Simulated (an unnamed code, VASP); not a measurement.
BaS in VASP and in the unnamed code

```xyz
2
Lattice="3.9300 0.0000 0.0000 0.0000 3.9300 0.0000 0.0000 0.0000 3.9300" Properties=species:S:1:pos:R:3 pbc="T T T"
Ba    0.0000    0.0000    0.0000
S     1.9650    1.9650    1.9650
```

Change from the starting cell: hydrostatic strain +2.5%.

Alike in both runs: task single point; functional HSE06; k mesh 4 × 4 × 4; no spin polarisation.

```csv
,VASP,unnamed code
version,VASP 6.6.1,unnamed code
potentials or method,"VASP PAW PBE potentials, release 64 (Ba_sv, S)","plane waves, PAW"
plane-wave cutoff (eV),520,420
occupations,"gaussian, width 0.01 eV",fixed
valence electrons in the cell,16,16
```

```csv
,VASP,unnamed code,unnamed code less VASP
gap on the k mesh at the Fermi level (eV),2.44,2.53,+0.097
pressure (GPa),-2.7,-3.3,-0.60
```

The unnamed code's warnings: stress exchange threshold loose, stress scf threshold loose.

Spin-orbit coupling is off throughout.

Run times:

|  | VASP | unnamed code |
| --- | --- | --- |
| wall time | not given | 53 s |
| run on | 1 core | 4 threads |
| processor | Intel Xeon 6975P-C (Granite Rapids) | not recorded |
| launch command | `mpirun -np 1 vasp_std > vasp.out` | `dft run input.yaml --threads 4 --pin off --max-ram 3686MiB --backend cpu --events-out ev --progress --plain --runs-dir out` |

Each time is that of a single run on a shared host, so it is rough. A time includes anything else that the run computed. The unnamed code was a development build. These times show the scale of the cost.
